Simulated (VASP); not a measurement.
# AlTlTeO2 (R3m) in VASP: further runs, part 2 of 2

VASP 6.6.1.

## 3. Single point, PBE+D3(BJ)

This run uses another cell than the first one, of 17.94 Å³/atom.

File INCAR:

```
PREC = Accurate
ENCUT = 520
EDIFF = 1E-6
ISMEAR = 0
SIGMA = 0.1
LREAL = False
LASPH = True
NELM = 100
ALGO = Normal
ISIF = 2
LWAVE = False
LCHARG = False
GGA = PE
IVDW = 12
NBANDS = 25
```

File KPOINTS:

```
regular mesh
0
Gamma
  6 6 6
```

File POSCAR:

```
AlTlTeO2
1.0
    1.8498694900      1.0680226500      7.5653821100
   -1.8498694900      1.0680226500      7.5653821100
    0.0000000000     -2.1360452900      7.5653821100
Al Tl Te O
1 1 1 2
Direct
    0.1864685700      0.1864685700      0.1864685700
    0.2719673700      0.2719673700      0.2719673700
    0.7803714700      0.7803714700      0.7803714700
    0.0000000000      0.0000000000      0.0000000000
    0.5439347500      0.5439347500      0.5439347500
```

Potentials or basis: VASP PAW PBE potentials, release 64 (Al, Tl_d, Te, O).

Started as:

```
> cat potpaw_PBE.64/Al/POTCAR potpaw_PBE.64/Tl_d/POTCAR potpaw_PBE.64/Te/POTCAR potpaw_PBE.64/O/POTCAR > POTCAR
> mpirun -np 1 vasp_std > vasp.out
```

OUTCAR:

```text
PREC = Accurate
   ENCUT = 520
   EDIFF = 1E-6
   ISMEAR = 0
   LREAL = False
   LASPH = True
   NELM = 100
   ISIF = 2
   GGA = PE
   IVDW = 12
 IVDW          = 12

 ion  position               nearest neighbor table
   1  0.186  0.186  0.186-   2 1.94   5 2.21   5 2.21   5 2.21   3 2.70   3 2.70   3 2.70
   2  0.272  0.272  0.272-   1 1.94   5 2.55   5 2.55   5 2.55   4 2.55   4 2.55   4 2.55
   3  0.780  0.780  0.780-   1 2.70   1 2.70   1 2.70
   4  0.000  0.000  0.000-   2 2.55   2 2.55   2 2.55
   5  0.544  0.544  0.544-   1 2.21   1 2.21   1 2.21   2 2.55   2 2.55   2 2.55

  LATTYP: Found a trigonal (rhomboedric) cell.
 ALAT       =     7.8611510596
 COS(alpha) =     0.8892509803

  Lattice vectors:

 A1 = (   1.8498694900,   1.0680226500,   7.5653821100)
 A2 = (  -1.8498694900,   1.0680226500,   7.5653821100)
 A3 = (   0.0000000000,  -2.1360452900,   7.5653821100)

Analysis of symmetry for initial positions (statically):
=====================================================================
 Subroutine PRICEL returns:
 Original cell was already a primitive cell.

[... 179 lines left out ...]
 cond. band min:       5.6340377904   @ k =   0.3333   0.0000   0.0000
 fundamental gap:      0.0199480942
 Fermi energy:         5.6279857570

 k-point     1 :       0.0000    0.0000    0.0000
  band No.  band energies     occupation
      1     -13.1353      2.00000
      2     -10.3899      2.00000
      3      -7.2925      2.00000
      4      -6.4468      2.00000
      5      -6.4468      2.00000
      6      -6.2638      2.00000
[... 661 lines left out ...]
     24      13.3403      0.00000
     25      13.6425      0.00000

 [... further k-points ...]

------------------------ aborting loop because EDIFF is reached ----------------------------------------

 Edisp (eV)   -1.36274

 E8    (eV) :    -0.6092

  FORCE on cell =-STRESS in cart. coord.  units (eV):
  Direction    XX          YY          ZZ          XY          YZ          ZX
  --------------------------------------------------------------------------------------
  -------------------------------------------------------------------------------------
  Total      -3.24995    -3.24995    28.12076     0.00000     0.00000     0.00000
  in kB     -58.06079   -58.06079   502.38180     0.00000     0.00000     0.00000
  external pressure =      128.75 kB  Pullay stress =        0.00 kB

 VOLUME and BASIS-vectors are now :
 -----------------------------------------------------------------------------
  energy-cutoff  :      520.00
  volume of cell :       89.68
      direct lattice vectors                 reciprocal lattice vectors
     1.849869490  1.068022650  7.565382110     0.270289338  0.156051622  0.044060343
    -1.849869490  1.068022650  7.565382110    -0.270289338  0.156051622  0.044060343
     0.000000000 -2.136045290  7.565382110     0.000000000 -0.312103245  0.044060343

 POSITION                                       TOTAL-FORCE (eV/Angst)
 -----------------------------------------------------------------------------------
      0.00000      0.00000      4.23212         0.000000     -0.000000    -13.664811
      0.00000      0.00000      6.17261         0.000000      0.000000     17.526179
      0.00000      0.00000     17.71143         0.000000     -0.000000     -1.700210
      0.00000      0.00000      0.00000         0.000000     -0.000000     -1.518057
      0.00000      0.00000     12.34522         0.000000     -0.000000     -0.643101
 -----------------------------------------------------------------------------------
    total drift:                               -0.000000      0.000000      0.001048

  FREE ENERGIE OF THE ION-ELECTRON SYSTEM (eV)
  ---------------------------------------------------
  free  energy   TOTEN  =       -18.1725553125 eV

  energy  without entropy=      -18.1502235524  energy(sigma->0) =      -18.16138943
```

OSZICAR:

```text
N       E                     dE             d eps       ncg     rms          rms(c)
DAV:   1     0.177502358720E+03    0.17750E+03   -0.16330E+04  1600   0.123E+03
DAV:   2    -0.109018075335E+02   -0.18840E+03   -0.17988E+03  1925   0.263E+02
DAV:   3    -0.213859329245E+02   -0.10484E+02   -0.10316E+02  1934   0.588E+01
DAV:   4    -0.214957943691E+02   -0.10986E+00   -0.10976E+00  1848   0.666E+00
DAV:   5    -0.214976838437E+02   -0.18895E-02   -0.18892E-02  1980   0.895E-01    0.157E+01
DAV:   6    -0.197699534657E+02    0.17277E+01   -0.28336E+01  1871   0.380E+01    0.156E+01
DAV:   7    -0.173270246251E+02    0.24429E+01   -0.79621E+00  1800   0.159E+01    0.866E+00
DAV:   8    -0.168444284647E+02    0.48260E+00   -0.14995E+00  1831   0.857E+00    0.553E+00
DAV:   9    -0.168542584945E+02   -0.98300E-02   -0.54574E-01  1881   0.509E+00    0.202E+00
DAV:  10    -0.168100787216E+02    0.44180E-01   -0.10501E-01  1807   0.225E+00    0.696E-01
DAV:  11    -0.168101652449E+02   -0.86523E-04   -0.18019E-02  1669   0.756E-01    0.324E-01
DAV:  12    -0.168098315383E+02    0.33371E-03   -0.11633E-03  1924   0.271E-01    0.193E-01
DAV:  13    -0.168098324540E+02   -0.91569E-06   -0.31937E-04  1853   0.114E-01    0.461E-02
DAV:  14    -0.168098170236E+02    0.15430E-04   -0.13577E-04  1868   0.782E-02    0.157E-02
DAV:  15    -0.168098167168E+02    0.30677E-06   -0.19268E-05  1778   0.272E-02    0.108E-02
DAV:  16    -0.168098170731E+02   -0.35634E-06   -0.42071E-06  1757   0.122E-02
   1 F= -.18172555E+02 E0= -.18161389E+02  d E =-.223318E-01
```

stdout:

```text
POSCAR found type information on POSCAR AlTlTeO
 POSCAR found :  4 types and       5 ions
 scaLAPACK will be used
 LDA part: xc-table for (Slater+PW92), standard interpolation
 POSCAR, INCAR and KPOINTS ok, starting setup
 FFT: planning ... GRIDC
 FFT: planning ... GRID_SOFT
 FFT: planning ... GRID
 WAVECAR not read
 entering main loop
```

It took 8 min on 1 thread of Oxide Virtual Turin-like, shared host; peak memory 0.48 GiB.

Results:

- Free energy: -18.1726 eV
- Pressure: 12.9 GPa
- Largest force: 17.526 eV/Å
- Band gap on the k mesh: zero (bands 17 and 18 overlap by 0.89 eV)
- Dispersion energy per atom: -0.273 eV

Forces in eV/Å, atoms in the order of the input:
```
Al    0.000   0.000 -13.665
Tl    0.000   0.000  17.526
Te    0.000   0.000  -1.700
O     0.000   0.000  -1.518
O     0.000   0.000  -0.643
```

Stress tensor (GPa, compression positive):
```
-5.81  0.00  0.00
 0.00 -5.81  0.00
 0.00  0.00 50.24
```

Caveat: the stress differs along the axes, from -6 to 50 GPa; spin-orbit coupling is left out, which moves the levels of the heavy elements; forces of over 1 eV/Å act on the atoms, so gaps and moduli don't describe the material at rest.

The gap in the log of VASP goes by the Fermi energy; the results here count the filled bands.